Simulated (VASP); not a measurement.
Wanted: the native input for a VASP 6.6.1 run.

| Quantity | Value |
| --- | --- |
| Task | single point |
| Functional | PBE |
| Potentials or basis | VASP PAW PBE potentials, release 64 (B, As, Al) |
| Cutoff | 500 eV |
| k mesh | 8 × 8 × 1 |
| Occupations | gaussian, width 0.01 eV |
| Spin | no spin polarisation |
| Dipole correction | no |
| Further INCAR settings | ALGO = Normal; EDIFF = 1e-06; NBANDS = 16 |

The structure of AlBAs2 lies in POSCAR:

```
AlBAs2
1.0
    3.6608835434      0.0000000000      0.0000000000
    0.0000000000      3.6608835434      0.0000000000
    0.0000000000      0.0000000000      5.4129837993
B As Al
1 2 1
Direct
    0.0000000000      0.0000000000      0.0000000000
    0.0000000000      0.5000000000      0.2128693898
    0.5000000000      0.0000000000      0.7871306102
    0.5000000000      0.5000000000      0.5000000000
```

One way to write it, as run:

INCAR

```
SYSTEM = AlBAs2
PREC = Accurate
ENCUT = 500
EDIFF = 1E-6
ISMEAR = 0
SIGMA = 0.01
LREAL = .False.
LASPH = .True.
NELM = 120
ALGO = Normal
ISIF = 2
LWAVE = .False.
LCHARG = .False.
GGA = PE
NBANDS = 16
GGA_COMPAT = .False.
```

KPOINTS

```
regular mesh
0
Gamma
  8 8 1
  0 0 0
```

Potentials or basis: VASP PAW PBE potentials, release 64 (B, As, Al).

Launch:

```bash
$ cat potpaw_PBE.64/B/POTCAR potpaw_PBE.64/As/POTCAR potpaw_PBE.64/Al/POTCAR > POTCAR
$ mpirun -np 1 vasp_std > vasp.out
```

It gave:

The pressure is 1.9 GPa, the largest force is 0.054 eV/Å and the band gap on the k mesh is 0.71 eV.

Caveat: the k points lie up to 1.16 Å⁻¹ apart, too coarse for converged energies, forces and pressures; semilocal functionals underestimate gaps, and a narrow one can read as zero.

Run time: 14 s on 1 thread of Intel(R) Xeon(R) Processor (Emerald Rapids), with other jobs on the host, peak memory 0.18 GiB.
